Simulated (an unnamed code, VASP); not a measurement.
## Al4As4H: VASP beside the unnamed code

Contents of INCAR:

```
SYSTEM = Al4As4H
PREC = Accurate
ENCUT = 520
EDIFF = 1E-6
ISMEAR = 0
SIGMA = 0.01
LREAL = .False.
LASPH = .True.
NELM = 150
ALGO = Normal
ISIF = 2
LWAVE = .False.
LCHARG = .False.
ISPIN = 2
MAGMOM = 0.125 0.125 0.125 0.125 0.125 0.125 0 0.125 0.125
LORBIT = 11
GGA = PE
IBRION = 2
NSW = 65
EDIFFG = -0.025
```

KPOINTS

```
Automatic mesh
0
Gamma
  3 3 3
  0 0 0
```

Contents of POSCAR:

```
Al4As4H
1.0
    0.0000000000      5.7279123196      0.0000000000
    0.0000000000      0.0000000000     -5.7279123196
   -5.7279123196      0.0000000000      0.0000000000
Al As H
4 4 1
Direct
    0.5000000000      1.0000000000      0.5000000000
    0.0000000000      1.0000000000      0.0000000000
    0.5000000000      0.5000000000      0.0000000000
    0.0000000000      0.5000000000      0.5000000000
    0.7500000000      0.7500000000      0.7500000000
    0.2500000000      0.7500000000      0.2500000000
    0.7500000000      0.2500000000      0.2500000000
    0.2500000000      0.2500000000      0.7500000000
    0.2500000000      0.7500000000      0.7500000000
```

Input for the unnamed code:

```yaml
crystal:
  lattice:
    - [0.0, 5.7279123196, 0.0]
    - [0.0, 0.0, -5.7279123196]
    - [-5.7279123196, 0.0, 0.0]
  atoms:
    - { symbol: Al, position: [0.5, 1.0, 0.5], spin: 0.125 }
    - { symbol: Al, position: [0.0, 1.0, 0.0], spin: 0.125 }
    - { symbol: Al, position: [0.5, 0.5, 0.0], spin: 0.125 }
    - { symbol: Al, position: [0.0, 0.5, 0.5], spin: 0.125 }
    - { symbol: As, position: [0.75, 0.75, 0.75], spin: 0.125 }
    - { symbol: As, position: [0.25, 0.75, 0.25], spin: 0.125 }
    - { symbol: As, position: [0.75, 0.25, 0.25] }
    - { symbol: As, position: [0.25, 0.25, 0.75], spin: 0.125 }
    - { symbol: H, position: [0.25, 0.75, 0.75], spin: 0.125 }
  host:
    lattice:
      - [0.0, 2.8639561598, 2.8639561598]
      - [2.8639561598, 0.0, 2.8639561598]
      - [2.8639561598, 2.8639561598, 0.0]
    atoms:
      - { symbol: Al, position: [0.0, 0.0, 0.0] }
      - { symbol: As, position: [0.75, 0.75, 0.75] }
basis:
  ecutwfc: 420
  xc_grid: 2
  precision: f64
kpoints:
  mp_grid: { grid: [3, 3, 3], shift: [0.0, 0.0, 0.0] }
hamiltonian:
  xc: pbe
scf:
  occupations: { method: gaussian, width: 0.01 }
  eigensolver: { kind: davidson }
output:
  forces: true
  eigenvalues: true
magnetization:
  spin_polarized: true
relax:
  adjacent_minimum: "off"
  f_tol: 0.025
  max_steps: 45
```

Alike in both runs: task relaxation of the atoms; functional PBE; k mesh 3 × 3 × 3; occupations gaussian, width 0.01 eV; collinear spin.

|  | VASP | unnamed code |
| --- | --- | --- |
| version | VASP 6.6.1 | unnamed code |
| potentials or method | VASP PAW PBE potentials, release 64 (Al, As, H) | scalar-relativistic, plane waves, PAW |
| plane-wave cutoff (eV) | 520 | 420 |
| valence electrons in the cell | 33 | 73 |

VASP gave:

| Property | Result |
| --- | --- |
| gap on the k mesh at the Fermi level, each at its own relaxed structure (eV) | none |
| net moment per atom (μB) | 0.09 |
| size of the moment on the site where the two differ most (μB) | 0.19 |

**Question.** Estimate the unnamed code's values.

**Answer.** gap on the k mesh at the Fermi level, each at its own relaxed structure (eV): none; net moment per atom (μB): 0.11; size of the moment on the site where the two differ most (μB): 0.43.

Site moments also hang on the region over which each program counts them. A gap of «none» marks a metal or a gap that the smearing closes. VASP's potentials hold 33 valence electrons a cell and the unnamed code's 73, so a difference there can come from the potentials and not from the codes.

The k mesh is coarse, so the values compare programs but aren't converged.

Run times:

|  | VASP | unnamed code |
| --- | --- | --- |
| wall time | not given | 9.9 s |
| run on | 1 core | 4 threads |
| processor | Intel Xeon 8259CL | Arm Neoverse V2 |
| launch command | `mpirun -np 1 vasp_std > vasp.out` | `dft run input.yaml --threads 4 --pin off --max-ram 8192MiB --backend cpu --events-out ev --progress --plain --runs-dir out` |

Each time is that of a single run on a host shared with other jobs, which can slow it. The unnamed code's time covers its whole relaxation, of 3 steps. The unnamed code was a development build. These times show the scale of the cost.
